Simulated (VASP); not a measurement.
# Si (Fd-3m) in VASP: single point with LDA

Aim: the single point of Si with LDA.

Program: VASP 6.6.1. These are calculated values, not measurements. Logs are shortened: lines on timing, memory, paths and dates and some standing lists are left out, and cuts for length are marked.

## Step 1: The cell of the first run

It takes space group Fd-3m (No. 227, cubic). Conventional cell: a = 5.401 Å, b = 5.401 Å, c = 5.401 Å, α = 90.00°, β = 90.00°, γ = 90.00°. Si (site symmetry -43m) has 4 Si at 2.34 Å within 3.1 Å.

## Step 2: Single point, LDA

File INCAR:

```
SYSTEM = Si
  PREC = Accurate
  ENCUT = 500
  EDIFF = 1E-6
  ISMEAR = 0
  SIGMA = 0.02
  LREAL = .False.
  LASPH = .True.
  NELM = 120
  ALGO = Normal
  ISIF = 2
  LWAVE = .False.
  LCHARG = .True.
  LELF = .True.
  LVHAR = .True.
  NBANDS = 11
  GGA_COMPAT = .False.
```

File KPOINTS:

```
Automatic mesh
0
Gamma
  12 12 12
  0 0 0
```

File POSCAR:

```
Si
1.0
    0.0000000000      2.7007329056      2.7007329056
    2.7007329056      0.0000000000      2.7007329056
    2.7007329056      2.7007329056      0.0000000000
Si
2
Direct
    0.0000000000      0.0000000000      0.0000000000
    0.2500000000      0.2500000000      0.2500000000
```

Potentials or basis: VASP PAW LDA potentials, release 64 (Si).

Launch:

```bash
cat potpaw_LDA.64/Si/POTCAR > POTCAR
mpirun -np 1 vasp_std > vasp.out
```

OUTCAR:

```text
SYSTEM = Si
   PREC = Accurate
   ENCUT = 500
   EDIFF = 1E-6
   ISMEAR = 0
   LREAL = .False.
   LASPH = .True.
   NELM = 120
   ISIF = 2

 ion  position               nearest neighbor table
   1  0.000  0.000  0.000-   2 2.34   2 2.34   2 2.34   2 2.34
   2  0.250  0.250  0.250-   1 2.34   1 2.34   1 2.34   1 2.34

  LATTYP: Found a face centered cubic cell.
 ALAT       =     5.4014658112

  Lattice vectors:

 A1 = (   0.0000000000,   2.7007329056,   2.7007329056)
 A2 = (   2.7007329056,   0.0000000000,   2.7007329056)
 A3 = (   2.7007329056,   2.7007329056,   0.0000000000)

Analysis of symmetry for initial positions (statically):
=====================================================================
 Subroutine PRICEL returns:
 Original cell was already a primitive cell.

 Routine SETGRP: Setting up the symmetry group for a
 face centered cubic supercell.

 Subroutine GETGRP returns: Found 48 space group operations
 (whereof 24 operations were pure point group operations)
 out of a pool of 48 trial point group operations.

The static configuration has the point symmetry T_d .
 The point group associated with its full space group is O_h .

Analysis of symmetry for dynamics (positions and initial velocities):
=====================================================================
 Subroutine PRICEL returns:
 Original cell was already a primitive cell.

 Routine SETGRP: Setting up the symmetry group for a
 face centered cubic supercell.

 Subroutine GETGRP returns: Found 48 space group operations
 (whereof 24 operations were pure point group operations)
 out of a pool of 48 trial point group operations.

The dynamic configuration has the point symmetry T_d .
 The point group associated with its full space group is O_h .

 Subroutine INISYM returns: Found 48 space group operations
 (whereof 24 operations are pure point group operations),
 and found     1 'primitive' translations

----------------------------------------------------------------------------------------

                                     Primitive cell

  volume of cell :      39.3981

  direct lattice vectors                    reciprocal lattice vectors
     0.000000000  2.700732906  2.700732906    -0.185134931  0.185134931  0.185134931
     2.700732906  0.000000000  2.700732906     0.185134931 -0.185134931  0.185134931
     2.700732906  2.700732906  0.000000000     0.185134931  0.185134931 -0.185134931

  length of vectors
     3.819413103  3.819413103  3.819413103     0.320663107  0.320663107  0.320663107

  position of ions in fractional coordinates (direct lattice)
     0.000000000  0.000000000  0.000000000
     0.250000000  0.250000000  0.250000000

[... 88 lines left out ...]
   NUPDOWN=      -1.0000    fix difference up-down
   EMIN   =  10.00;   EMAX   =-10.00  energy-range for DOS
   EFERMI =   0.00;   METHOD = LEGACY
   ISMEAR =     0;   SIGMA  =   0.02  broadening in eV -4-tet -1-fermi 0-gaus
   EFERMI_NEDOS =   21; number of points for ismear=-14 and -15
   IALGO  =     38    algorithm
   IMIX   =      4    mixing-type and parameters
     AMIX     =   0.40;   BMIX     =  1.00
     AMIX_MAG =   1.60;   BMIX_MAG =  1.00
  volume/ion in A,a.u.               =      19.70       132.94
  Fermi-wavevector in a.u.,A,eV,Ry     =   0.962232  1.818355 12.597508  0.925891
  Thomas-Fermi vector in A             =   2.091673
   LORBIT       =      0    0 simple, 1 ext, 2 COOP (PROOUT), +10 PAW based schemes
   GGA     = CA    functional components
   LHFCALC =     F    Hartree Fock is set to
   AEXX    =    0.0000 exact exchange contribution
   IVDW    =     0    specifies the selected vdW correction
   LEPSILON=     F    determine dielectric tensor
   LRPA    =     F    only Hartree local field effects (RPA)
 non-spin polarized calculation
 Gauss-broadening in eV      SIGMA  =   0.02
  energy-cutoff  :      500.00
  volume of cell :       39.40
 maximum number of plane-waves:      1018
   NGX = 13   NGY = 13   NGZ = 13

 number of electron       8.0000001 magnetization

 Free energy of the ion-electron system (eV)
  ---------------------------------------------------
  ext. energy  EPLUGINS =         0.00000000
  ---------------------------------------------------
  free energy    TOTEN  =       -11.91969764 eV

  energy without entropy =      -11.91969764  energy(sigma->0) =      -11.91969764

 E-fermi :   6.0960     XC(G=0):  -9.6668

 val. band max:        5.9359404794   @ k =   0.0000   0.0000   0.0000
 cond. band min:       6.3775089289   @ k =   0.4167   0.4167   0.0000
 fundamental gap:      0.4415684496
 Fermi energy:         6.0959740733

 k-point     1 :       0.0000    0.0000    0.0000
  band No.  band energies     occupation
      1      -6.1325      2.00000
      2       5.9359      2.00000
      3       5.9359      2.00000
      4       5.9359      2.00000
      5       8.4670      0.00000
      6       8.4670      0.00000
      7       8.4670      0.00000
      8       9.3313      0.00000
      9      13.6722      0.00000
     10      13.6722      0.00000
     11      13.6827      0.00000
[... 309 lines left out ...]
 k-point    24 :      -0.4167    0.1667    0.0000
  band No.  band energies     occupation
      1      -3.4773      2.00000
      2      -0.9098      2.00000
      3       2.8900      2.00000
      4       4.3229      2.00000
      5       8.0445      0.00000
      6       9.9555      0.00000
      7      10.2933      0.00000
      8      13.8706      0.00000
      9      14.4281      0.00000
     10      14.7106      0.00000
     11      17.0343      0.00000

 [... further k-points ...]

------------------------ aborting loop because EDIFF is reached ----------------------------------------

  FORCE on cell =-STRESS in cart. coord.  units (eV):
  Direction    XX          YY          ZZ          XY          YZ          ZX
  --------------------------------------------------------------------------------------
  -------------------------------------------------------------------------------------
  Total        0.0178120      0.0178120      0.0178120      0.0000000      0.0000000      0.0000000
  in kB        0.7243487      0.7243487      0.7243487      0.0000000      0.0000000      0.0000000
  external PRESSURE =       0.7243487 kB  Pullay stress =       0.0000000 kB

 VOLUME and BASIS-vectors are now :
 -----------------------------------------------------------------------------
  energy-cutoff  :      500.00
  volume of cell :       39.40
      direct lattice vectors                 reciprocal lattice vectors
     0.000000000  2.700732906  2.700732906    -0.185134931  0.185134931  0.185134931
     2.700732906  0.000000000  2.700732906     0.185134931 -0.185134931  0.185134931
     2.700732906  2.700732906  0.000000000     0.185134931  0.185134931 -0.185134931

 POSITION                                       TOTAL-FORCE (eV/Angst)
 -----------------------------------------------------------------------------------
      0.00000      0.00000      0.00000        -0.000000     -0.000000     -0.000000
      1.35037      1.35037      1.35037         0.000000      0.000000      0.000000
 -----------------------------------------------------------------------------------
    total drift:                                0.000000      0.000000     -0.000000

  FREE ENERGIE OF THE ION-ELECTRON SYSTEM (eV)
  ---------------------------------------------------
  free  energy   TOTEN  =       -11.9196976405 eV

  energy  without entropy=      -11.9196976405  energy(sigma->0) =      -11.91969764
```

Wall time 19 s (1 thread of Intel Xeon (Emerald Rapids), shared host); peak memory 0.14 GiB.

Results:

```
Free energy            : -11.9197 eV
Pressure               : 0.1 GPa
Band gap on the k mesh : 0.44 eV (least direct gap 2.53 eV)
```

A k mesh can miss the band edges.
